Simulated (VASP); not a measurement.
Set up this calculation in VASP 6.6.1, as the native input.

```yaml
Task: single point
Functional: PBE
Potentials_or_basis: VASP PAW PBE potentials, release 64 (Te)
Cutoff: 500 eV
k_mesh: 8 × 8 × 6
Occupations: gaussian, width 1 eV
Spin: no spin polarisation
Dipole_correction: no
Further_INCAR_settings: ALGO = Normal; EDIFF = 1e-06; NBANDS = 16
```

The structure of Te lies in POSCAR:

```
Te
1.0
    4.5302708278      0.0000000000      0.0000000000
   -2.2651354139      3.9233296229      0.0000000000
    0.0000000000      0.0000000000      5.9374277250
Te
3
Direct
    0.2684005468      1.0000000000      0.3333333333
    0.0000000000      0.2684005468      0.6666666667
    0.7315994532      0.7315994532      0.0000000000
```

These files were run (other wordings do the same):

INCAR

```
SYSTEM = Te
ALGO = Normal
EDIFF = 1E-6
ENCUT = 500
GGA = PE
GGA_COMPAT = .FALSE.
ISIF = 2
ISMEAR = 0
LASPH = .TRUE.
LCHARG = .FALSE.
LREAL = .FALSE.
LWAVE = .FALSE.
NBANDS = 16
NELM = 120
PREC = Accurate
SIGMA = 1.0
```

KPOINTS

```
k-points
0
G
  8 8 6
  0 0 0
```

Potentials or basis: VASP PAW PBE potentials, release 64 (Te).

The run is started by

```sh
$ cat potpaw_PBE.64/Te/POTCAR > POTCAR
$ mpirun -np 1 vasp_std > vasp.out
```

Results of the run:

```
Pressure               : 0.6 GPa
Largest force          : 0.278 eV/Å
Band gap on the k mesh : 0.47 eV (least direct gap 0.59 eV)
```

Caveat: so wide a smearing shifts energies and pressures; spin-orbit coupling is left out, which moves the levels of the heavy elements.

It took 89 s on 1 thread of Intel Xeon 8481C, with other jobs on the host, peak memory 0.26 GiB.
